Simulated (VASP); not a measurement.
TiCo: relaxation of cell and atoms with PBEsol+D3(BJ)

TiCo:

```xyz
2
Lattice="2.9861 0.0000 0.0000 0.0000 2.9861 0.0000 0.0000 0.0000 2.9861" Properties=species:S:1:pos:R:3 pbc="T T T"
Co    1.4931    1.4931    1.4931
Ti    0.0000    0.0000    0.0000
```

```
Program                : VASP 6.6.1
Task                   : relaxation of cell and atoms
Functional             : PBEsol
Dispersion             : D3(BJ)
Potentials or basis    : VASP PAW PBE potentials, release 64 (Co, Ti_sv)
Cutoff                 : 600 eV
k mesh                 : 9 × 9 × 9
Occupations            : fermi-dirac, width 0.05 eV
Spin                   : collinear spin, ferromagnetic start
Starting moments       : [2.0, 1.0] μB
Dipole correction      : no
Further INCAR settings : ALGO = Normal; EDIFF = 1e-07; IBRION = 2; EDIFFG = -0.005; NSW = 80; ISIF = 3
```

| Item | Value |
| --- | --- |
| Relaxed volume | 12.18 Å³/atom |
| Relaxed cell | a = 2.899 Å, b = 2.899 Å, c = 2.899 Å, α = 90.00°, β = 90.00°, γ = 90.00° |
| Space group after relaxing (to 0.1 Å) | Pm-3m (No. 221) |
| Energy gained by relaxing | 57.3 meV/atom |
| Ionic steps | 4 |
| Pressure after relaxing | 0.0 GPa |
| Net moment | 0.52 μB per cell |
| Site moments | Co +0.55; Ti -0.01 μB |
| Valence electrons inside the program's atomic spheres | Co 8.45; Ti 10.43 |
| Dispersion energy per atom | -0.566 eV |

Step by step:
| step | energy change (eV) | largest force (eV/Å) | pressure (GPa) | volume (Å³) |
| --- | --- | --- | --- | --- |
| 1 | 0.0000 | 0.0000 | -14.93 | 26.63 |
| 2 | 0.0402 | 0.0000 | 24.20 | 22.13 |
| 3 | -0.1146 | 0.0000 | -0.29 | 24.40 |
| 4 | -0.1147 | 0.0000 | 0.02 | 24.36 |

Final structure:
```yaml
crystal:
  lattice:
    - [2.89877, 0.00000, 0.00000]
    - [0.00000, 2.89877, 0.00000]
    - [0.00000, 0.00000, 2.89877]
  atoms:
    - { symbol: Co, position: [0.50000, 0.50000, 0.50000] }
    - { symbol: Ti, position: [0.00000, 0.00000, 0.00000] }
```

Levels at points of the mesh, in eV from the Fermi level:
Spin up:
```csv
k point,band 6,band 7,band 8,band 9,band 10,band 11,band 12,band 13,band 14,band 15
"(0.00, 0.00, 0.00)",-4.49,-4.49,-1.87,-1.87,-1.87,0.65,0.65,3.00,3.00,3.00
```
Spin down:
```
           k point  band 6  band 7  band 8  band 9  band 10  band 11  band 12  band 13  band 14  band 15
(0.00, 0.00, 0.00)   -4.14   -4.14   -1.53   -1.53    -1.53     0.97     0.97     3.07     3.07     3.07
```

It took 64 s on 1 thread of Intel(R) Xeon(R) Platinum 8488C (Sapphire Rapids), on a shared host, peak memory 0.18 GiB.

Caveat: the PAW data sets were made with another functional, which shifts forces and pressure a little.
